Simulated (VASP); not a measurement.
Hf2CO2: single point with LDA

The system is Hf2CO2, a slab with vacuum.

```
O Hf C
1.0
     3.19908    0.00000    0.00000
    -1.59954    2.77048    0.00000
     0.00000    0.00000   22.58000
O Hf C
2 2 1
Direct
  0.00000 0.00000 0.46591
  0.33333 0.66667 0.66850
  0.33333 0.66667 0.50685
  0.00000 0.00000 0.62751
  0.66667 0.33333 0.56717
```

```
Program             : VASP 6.6.1
Task                : single point
Functional          : LDA
Potentials or basis : VASP PAW LDA potentials, release 64 (O, Hf_pv, C)
Cutoff              : 520 eV
k mesh              : 12 × 12 × 1
Occupations         : gaussian, width 0.04 eV
Spin                : no spin polarisation
```

The largest force is 0.152 eV/Å and the band gap on the k mesh is 0.88 eV (least direct gap 2.00 eV).

Forces on the atoms (eV/Å):
```
O    0.000  0.000  0.133
O    0.000  0.000 -0.152
Hf   0.000  0.000 -0.119
Hf   0.000  0.000  0.130
C    0.000  0.000  0.008
```

Levels at points of the mesh, in eV from the valence-band top:
| k point | band 14 | band 15 | band 16 | band 17 | band 18 | band 19 | band 20 | band 21 | band 22 | band 23 |
| --- | --- | --- | --- | --- | --- | --- | --- | --- | --- | --- |
| (0.00, 0.00, 0.00) | -4.91 | -4.57 | -1.54 | 0.00 | 0.00 | 2.25 | 2.25 | 2.61 | 3.97 | 3.97 |
| (0.50, 0.00, 0.00) | -3.94 | -3.83 | -3.22 | -1.55 | -1.12 | 0.88 | 3.51 | 4.86 | 5.01 | 5.43 |

Run time: 2.1 min on 1 thread of Intel Xeon 8481C (shared host), peak memory 0.29 GiB.

Caveat: spin-orbit coupling is left out, which moves the levels of the heavy elements.
